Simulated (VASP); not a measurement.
# Ge (R-3m) in VASP: notebook

The runs below take Ge through single point, with PBEsol.

Everything below comes from runs of VASP 6.6.1. Logs are shortened: lines on timing, memory, paths and dates and some standing lists are left out, and cuts for length are marked.

## (1) The cell of the first run

Symmetry: R-3m, No. 166, trigonal system. Conventional cell: a = 4.003 Å, b = 4.003 Å, c = 10.027 Å, α = 90.00°, β = 90.00°, γ = 120.00°. Ge (site symmetry 3m) has 4 Ge at 2.46 to 2.49 Å within 3.3 Å.

## (2) Single point, PBEsol (strained cell)

INCAR reads:

```
SYSTEM = Ge
ALGO     = Normal         ! electronic algorithm
EDIFF    = 1E-6           ! SCF threshold, eV
ENCUT    = 500            ! plane-wave cutoff, eV
GGA      = PS             ! functional
GGA_COMPAT= .FALSE.      
ISIF     = 2              ! what is computed and relaxed
ISMEAR   = 0              ! smearing method
LASPH    = .TRUE.         ! aspherical terms in the spheres
LCHARG   = .FALSE.        ! write CHGCAR
LREAL    = .FALSE.        ! projectors in reciprocal space
LWAVE    = .FALSE.        ! write WAVECAR
NBANDS   = 21             ! bands
NELM     = 120            ! most SCF steps
PREC     = Accurate       ! precision mode
SIGMA    = 0.1            ! smearing width, eV
```

KPOINTS reads:

```
k-points
0
G
  12 12 12
  0 0 0
```

POSCAR reads:

```
Ge
1.0
    0.0429060136      2.8731696918      2.8731696918
    2.8731696918      0.0429060136      2.8731696918
    2.8731696918      2.8731696918      0.0429060136
Ge
2
Direct
    0.0009692299      0.0009692299      0.0009692299
    0.2490307701      0.2490307701      0.2490307701
```

Potentials or basis: VASP PAW PBE potentials, release 64 (Ge_d).

On the command line:

```
> cat potpaw_PBE.64/Ge_d/POTCAR > POTCAR
> mpirun -np 1 vasp_std > vasp.out
```

OUTCAR:

```text
SYSTEM = Ge
   EDIFF = 1E-6
   ENCUT = 500
   GGA = PS
   ISIF = 2
   ISMEAR = 0
   LASPH = .TRUE.
   LREAL = .FALSE.
   NELM = 120
   PREC = Accurate

 ion  position               nearest neighbor table
   1  0.001  0.001  0.001-   2 2.46   2 2.46   2 2.46   2 2.49
   2  0.249  0.249  0.249-   1 2.46   1 2.46   1 2.46   1 2.49

  LATTYP: Found a trigonal (rhomboedric) cell.
 ALAT       =     4.0635020711
 COS(alpha) =     0.5148759280

  Lattice vectors:

 A1 = (   0.0429060136,   2.8731696918,   2.8731696918)
 A2 = (   2.8731696918,   0.0429060136,   2.8731696918)
 A3 = (   2.8731696918,   2.8731696918,   0.0429060136)

Analysis of symmetry for initial positions (statically):
=====================================================================
 Subroutine PRICEL returns:
 Original cell was already a primitive cell.

 Routine SETGRP: Setting up the symmetry group for a
 trigonal (rhombohedral) supercell.

 Subroutine GETGRP returns: Found 12 space group operations
 (whereof  6 operations were pure point group operations)
 out of a pool of 12 trial point group operations.

The static configuration has the point symmetry C_3v.
 The point group associated with its full space group is D_3d.

Analysis of symmetry for dynamics (positions and initial velocities):
=====================================================================
 Subroutine PRICEL returns:
 Original cell was already a primitive cell.

 Routine SETGRP: Setting up the symmetry group for a
 trigonal (rhombohedral) supercell.

 Subroutine GETGRP returns: Found 12 space group operations
 (whereof  6 operations were pure point group operations)
 out of a pool of 12 trial point group operations.

The dynamic configuration has the point symmetry C_3v.
 The point group associated with its full space group is D_3d.

 Subroutine INISYM returns: Found 12 space group operations
 (whereof  6 operations are pure point group operations),
 and found     1 'primitive' translations

----------------------------------------------------------------------------------------

                                     Primitive cell

  volume of cell :      46.3741

  direct lattice vectors                    reciprocal lattice vectors
     0.042906014  2.873169692  2.873169692    -0.177971286  0.175352685  0.175352685
     2.873169692  0.042906014  2.873169692     0.175352685 -0.177971286  0.175352685
     2.873169692  2.873169692  0.042906014     0.175352685  0.175352685 -0.177971286

  length of vectors
[... 75 lines left out ...]
   ICHARG =      2    charge: 1-file 2-atom 10-const
   ISPIN  =      1    spin polarized calculation?
   LNONCOLLINEAR =      F non collinear calculations
   LSORBIT =      F    spin-orbit coupling
   LASPH  =      T    aspherical Exc in radial PAW
   ENCUT  =  500.0 eV  36.75 Ry    6.06 a.u.   7.41  7.41  7.41*2*pi/ulx,y,z
   NELM   =    120;   NELMIN=  2; NELMDL= -5     # of ELM steps
   EDIFF  = 0.1E-05   stopping-criterion for ELM
   LREAL  =      F    real-space projection
   EDIFFG = 0.1E-04   stopping-criterion for IOM
   NSW    =      0    number of steps for IOM
   IBRION =     -1    ionic relax: 0-MD 1-quasi-New 2-CG
   NFREE  =      0    steps in history (QN), initial steepest desc. (CG)
   ISIF   =      2    stress and relaxation
   ISYM   =      2    0-nonsym 1-usesym 2-fastsym
   POTIM  = 0.5000    time-step for ionic-motion
   TEBEG  =    0.0;   TEEND  =   0.0 temperature during run
   PSTRESS=    0.0 pullay stress
   NELECT =      28.0000    total number of electrons
   NUPDOWN=      -1.0000    fix difference up-down
   EMIN   =  10.00;   EMAX   =-10.00  energy-range for DOS
   EFERMI =   0.00;   METHOD = LEGACY
   ISMEAR =     0;   SIGMA  =   0.10  broadening in eV -4-tet -1-fermi 0-gaus
   EFERMI_NEDOS =   21; number of points for ismear=-14 and -15
   IALGO  =     38    algorithm
   IMIX   =      4    mixing-type and parameters
     AMIX     =   0.40;   BMIX     =  1.00
     AMIX_MAG =   1.60;   BMIX_MAG =  1.00
  volume/ion in A,a.u.               =      23.19       156.47
  Fermi-wavevector in a.u.,A,eV,Ry     =   1.383680  2.614776 26.049302  1.914570
  Thomas-Fermi vector in A             =   2.508255
   LORBIT       =      0    0 simple, 1 ext, 2 COOP (PROOUT), +10 PAW based schemes
   GGA     = PS    functional components
   LHFCALC =     F    Hartree Fock is set to
   AEXX    =    0.0000 exact exchange contribution
   IVDW    =     0    specifies the selected vdW correction
   LEPSILON=     F    determine dielectric tensor
   LRPA    =     F    only Hartree local field effects (RPA)
 non-spin polarized calculation
 Gauss-broadening in eV      SIGMA  =   0.10
  energy-cutoff  :      500.00
  volume of cell :       46.37
 maximum number of plane-waves:      1206
 NGX is ok and might be reduce to    30

 number of electron      28.0000004 magnetization

 Free energy of the ion-electron system (eV)
  ---------------------------------------------------
  ext. energy  EPLUGINS =         0.00000000
  ---------------------------------------------------
  free energy    TOTEN  =        -9.86590789 eV

  energy without entropy =       -9.86533203  energy(sigma->0) =       -9.86561996

 E-fermi :   4.6106     XC(G=0): -10.0167

 val. band max:        4.6035241847   @ k =   0.5000  -0.0000  -0.0000
 cond. band min:       4.6629503903   @ k =   0.4167  -0.0000  -0.0000
 fundamental gap:      0.0594262056
 Fermi energy:         4.6106317200

 k-point     1 :       0.0000    0.0000    0.0000
  band No.  band energies     occupation
      1     -20.1047      2.00000
      2     -20.1047      2.00000
      3     -20.0887      2.00000
      4     -20.0644      2.00000
      5     -20.0644      2.00000
      6     -19.8777      2.00000
[... 565 lines left out ...]
     20      14.1250      0.00000
     21      14.8194      0.00000

 [... further k-points ...]
[... 5 lines left out ...]
  --------------------------------------------------------------------------------------
  -------------------------------------------------------------------------------------
  Total       -0.3815251     -0.3815251     -0.3815251     -0.2464469     -0.2464469     -0.2464469
  in kB      -13.1812909    -13.1812909    -13.1812909     -8.5144799     -8.5144799     -8.5144799
  external PRESSURE =     -13.1812909 kB  Pullay stress =       0.0000000 kB

 VOLUME and BASIS-vectors are now :
 -----------------------------------------------------------------------------
  energy-cutoff  :      500.00
  volume of cell :       46.37
      direct lattice vectors                 reciprocal lattice vectors
     0.042906014  2.873169692  2.873169692    -0.177971286  0.175352685  0.175352685
     2.873169692  0.042906014  2.873169692     0.175352685 -0.177971286  0.175352685
     2.873169692  2.873169692  0.042906014     0.175352685  0.175352685 -0.177971286

 POSITION                                       TOTAL-FORCE (eV/Angst)
 -----------------------------------------------------------------------------------
      0.00561      0.00561      0.00561        -0.001393     -0.001393     -0.001393
      1.44170      1.44170      1.44170         0.001393      0.001393      0.001393
 -----------------------------------------------------------------------------------
    total drift:                               -0.000000     -0.000000     -0.000000

  FREE ENERGIE OF THE ION-ELECTRON SYSTEM (eV)
  ---------------------------------------------------
  free  energy   TOTEN  =        -9.8659078857 eV

  energy  without entropy=       -9.8653320303  energy(sigma->0) =       -9.86561996
```

stdout:

```text
POSCAR found type information on POSCAR Ge
 POSCAR found :  1 types and       2 ions
 scaLAPACK will be used
 -----------------------------------------------------------------------------
|                                                                             |
|                                                                             |
|     You enforced a specific xc type in the INCAR file but a different       |
|     I HOPE YOU KNOW WHAT YOU ARE DOING!                                     |
|                                                                             |
 -----------------------------------------------------------------------------

 LDA part: xc-table for (Slater+PW92), standard interpolation
 POSCAR, INCAR and KPOINTS ok, starting setup
 FFT: planning ... GRIDC
 FFT: planning ... GRID_SOFT
 FFT: planning ... GRID
 WAVECAR not read
 entering main loop
```

Wall time 3.4 min (1 thread of Intel Xeon (Emerald Rapids), shared host); peak memory 0.27 GiB.

Results:

- Free energy: -9.8659 eV
- Pressure: -1.3 GPa
- Band gap on the k mesh: zero (bands 14 and 15 overlap by 0.09 eV)

Forces in eV/Å, atoms in the order of the input:
```
Ge  -0.001 -0.001 -0.001
Ge   0.001  0.001  0.001
```

Stress tensor (GPa, compression positive):
```
-1.32 -0.85 -0.85
-0.85 -1.32 -0.85
-0.85 -0.85 -1.32
```

Levels at points of the mesh, in eV from the Fermi level:
```
           k point  band 12  band 13  band 14  band 15  band 16  band 17
(0.00, 0.00, 0.00)    -0.23    -0.11     0.09     0.09     2.43     2.62
(0.50, 0.00, 0.00)    -7.49    -1.43    -1.34    -0.01     3.65     3.73
(0.50, 0.50, 0.00)    -8.76    -3.07    -2.90     0.60     0.83     9.26
(0.50, 0.50, 0.50)    -7.52    -1.23    -1.23     0.30     3.82     3.82
```

Caveat: the cell differs from its parent crystal (strained cell); semilocal functionals underestimate gaps, and a narrow one can read as zero; the PAW data sets were made with another functional, which shifts forces and pressure a little.

## (3) Single point, PBEsol

INCAR reads:

```
SYSTEM = Ge
PREC = Accurate ; ENCUT = 500
EDIFF = 1E-6 ; ISMEAR = 0
SIGMA = 0.01 ; LREAL = .False.
LASPH = .True. ; NELM = 120
ALGO = Normal ; ISIF = 2
LWAVE = .False. ; LCHARG = .False.
GGA = PS ; NBANDS = 21
GGA_COMPAT = .False.
```

KPOINTS reads:

```
regular mesh
0
Gamma
  12 12 12
  0 0 0
```

POSCAR reads:

```
Ge
1.0
    0.0434953795      2.8728750089      2.8728750089
    2.8728750089      0.0434953795      2.8728750089
    2.8728750089      2.8728750089      0.0434953795
Ge
2
Direct
    0.0009692299      0.0009692299      0.0009692299
    0.2490307701      0.2490307701      0.2490307701
```

Potentials or basis: VASP PAW PBE potentials, release 64 (Ge_d).

On the command line:

```
> cat potpaw_PBE.64/Ge_d/POTCAR > POTCAR
> mpirun -np 1 vasp_std > vasp.out
```

OUTCAR:

```text
SYSTEM = Ge
   PREC = Accurate
   ENCUT = 500
   EDIFF = 1E-6
   ISMEAR = 0
   LREAL = .False.
   LASPH = .True.
   NELM = 120
   ISIF = 2
   GGA = PS

 ion  position               nearest neighbor table
   1  0.001  0.001  0.001-   2 2.46   2 2.46   2 2.46   2 2.49
   2  0.249  0.249  0.249-   1 2.46   1 2.46   1 2.46   1 2.49

  LATTYP: Found a trigonal (rhomboedric) cell.
 ALAT       =     4.0630916162
 COS(alpha) =     0.5150809846

  Lattice vectors:

 A1 = (   0.0434953795,   2.8728750089,   2.8728750089)
 A2 = (   2.8728750089,   0.0434953795,   2.8728750089)
 A3 = (   2.8728750089,   2.8728750089,   0.0434953795)

Analysis of symmetry for initial positions (statically):
=====================================================================
 Subroutine PRICEL returns:
 Original cell was already a primitive cell.

 Routine SETGRP: Setting up the symmetry group for a
 trigonal (rhombohedral) supercell.

 Subroutine GETGRP returns: Found 12 space group operations
 (whereof  6 operations were pure point group operations)
 out of a pool of 12 trial point group operations.

The static configuration has the point symmetry C_3v.
[... 155 lines left out ...]

 Free energy of the ion-electron system (eV)
  ---------------------------------------------------
  ext. energy  EPLUGINS =         0.00000000
  ---------------------------------------------------
  free energy    TOTEN  =        -9.86565512 eV

  energy without entropy =       -9.86564619  energy(sigma->0) =       -9.86565065

 E-fermi :   4.6075     XC(G=0): -10.0194

 val. band max:        4.5498503724   @ k =   0.0833   0.0833   0.0833
 cond. band min:       4.6105521876   @ k =   0.5000   0.0000  -0.0000
 fundamental gap:      0.0607018152
 Fermi energy:         4.6075064857

 k-point     1 :       0.0000    0.0000    0.0000
  band No.  band energies     occupation
      1     -20.0995      2.00000
      2     -20.0995      2.00000
      3     -20.0833      2.00000
      4     -20.0592      2.00000
      5     -20.0592      2.00000
      6     -19.8725      2.00000
[... 565 lines left out ...]
     20      14.1331      0.00000
     21      14.8299      0.00000

 [... further k-points ...]
[... 5 lines left out ...]
  --------------------------------------------------------------------------------------
  -------------------------------------------------------------------------------------
  Total       -0.3580234     -0.3580234     -0.3580234     -0.2551817     -0.2551817     -0.2551817
  in kB      -12.3770624    -12.3770624    -12.3770624     -8.8217693     -8.8217693     -8.8217693
  external PRESSURE =     -12.3770624 kB  Pullay stress =       0.0000000 kB

 VOLUME and BASIS-vectors are now :
 -----------------------------------------------------------------------------
  energy-cutoff  :      500.00
  volume of cell :       46.35
      direct lattice vectors                 reciprocal lattice vectors
     0.043495380  2.872875009  2.872875009    -0.178044884  0.175389484  0.175389484
     2.872875009  0.043495380  2.872875009     0.175389484 -0.178044884  0.175389484
     2.872875009  2.872875009  0.043495380     0.175389484  0.175389484 -0.178044884

 POSITION                                       TOTAL-FORCE (eV/Angst)
 -----------------------------------------------------------------------------------
      0.00561      0.00561      0.00561        -0.004100     -0.004100     -0.004100
      1.44170      1.44170      1.44170         0.004100      0.004100      0.004100
 -----------------------------------------------------------------------------------
    total drift:                               -0.000000     -0.000000     -0.000000

  FREE ENERGIE OF THE ION-ELECTRON SYSTEM (eV)
  ---------------------------------------------------
  free  energy   TOTEN  =        -9.8656551182 eV

  energy  without entropy=       -9.8656461910  energy(sigma->0) =       -9.86565065
```

stdout:

```text
POSCAR found type information on POSCAR Ge
 POSCAR found :  1 types and       2 ions
 scaLAPACK will be used
 -----------------------------------------------------------------------------
|                                                                             |
|                                                                             |
|     You enforced a specific xc type in the INCAR file but a different       |
|     I HOPE YOU KNOW WHAT YOU ARE DOING!                                     |
|                                                                             |
 -----------------------------------------------------------------------------

 LDA part: xc-table for (Slater+PW92), standard interpolation
 POSCAR, INCAR and KPOINTS ok, starting setup
 FFT: planning ... GRIDC
 FFT: planning ... GRID_SOFT
 FFT: planning ... GRID
 WAVECAR not read
 entering main loop
```

Run time: 4.4 min. Hardware: 1 thread of Intel Xeon (Emerald Rapids), shared host; peak memory 0.27 GiB.

What came out:

```
Free energy            : -9.8657 eV
Pressure               : -1.2 GPa
Largest force          : 0.007 eV/Å
Band gap on the k mesh : zero (bands 14 and 15 overlap by 0.09 eV)
```

Forces on the atoms (eV/Å):
```
Ge  -0.004 -0.004 -0.004
Ge   0.004  0.004  0.004
```

Stress tensor (GPa, compression positive):
```
-1.24 -0.88 -0.88
-0.88 -1.24 -0.88
-0.88 -0.88 -1.24
```

Caveat: semilocal functionals underestimate gaps, and a narrow one can read as zero; the PAW data sets were made with another functional, which shifts forces and pressure a little.

The gap in the log of VASP goes by the Fermi energy; the results here count the filled bands.